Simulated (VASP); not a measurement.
Sb: single point with PBE

The system is Sb.

```
CELL_PARAMETERS angstrom
4.32188 0.00000 0.00000
-2.16094 3.74285 0.00000
0.00000 0.00000 22.38239
ATOMIC_POSITIONS crystal
Sb 0.66667 0.33333 0.91778
Sb 0.33333 0.66667 0.41778
Sb 0.33333 0.66667 0.08222
Sb 0.66667 0.33333 0.58222
Sb 0.00000 0.00000 0.25000
Sb 0.00000 0.00000 0.75000
Sb 0.66667 0.33333 0.33627
Sb 0.33333 0.66667 0.83627
Sb 0.33333 0.66667 0.66373
Sb 0.66667 0.33333 0.16373
Sb 0.00000 0.00000 0.00000
Sb 0.00000 0.00000 0.50000
```

The cell was generated, and may not be a known phase.

* Program: VASP 6.6.1
* Task: single point
* Functional: PBE
* Potentials or basis: VASP PAW PBE potentials, release 64 (Sb)
* Cutoff: 520 eV
* k mesh: 12 × 12 × 2
* Occupations: gaussian, width 0.1 eV
* Spin: no spin polarisation

- Pressure: 0.0 GPa
- Largest force: 0.009 eV/Å
- Band gap on the k mesh: zero (bands 30 and 31 overlap by 0.61 eV)

Forces in eV/Å, atoms in the order of the input:
```
Sb   0.000  0.000 -0.002
Sb   0.000  0.000 -0.002
Sb   0.000  0.000  0.002
Sb   0.000  0.000  0.002
Sb   0.000  0.000  0.000
Sb   0.000  0.000  0.000
Sb   0.000  0.000 -0.009
Sb   0.000  0.000 -0.009
Sb   0.000  0.000  0.009
Sb   0.000  0.000  0.009
Sb   0.000  0.000  0.000
Sb   0.000  0.000  0.000
```

Levels at points of the mesh, in eV from the Fermi level:
```csv
k point,band 28,band 29,band 30,band 31,band 32,band 33
"(0.00, 0.00, 0.00)",-0.26,-0.14,-0.10,-0.10,0.44,0.72
"(0.50, 0.00, 0.00)",-0.47,-0.46,-0.37,-0.33,-0.24,0.14
"(0.00, 0.00, 0.50)",-0.60,0.15,0.15,0.32,0.32,0.32
"(0.50, 0.00, 0.50)",-1.30,-1.11,-1.11,0.48,0.48,0.66
```

It took 4.8 min on 1 thread of Intel(R) Xeon(R) 6975P-C (Granite Rapids) (shared host), peak memory 0.66 GiB.

Caveat: spin-orbit coupling is left out, which moves the levels of the heavy elements.
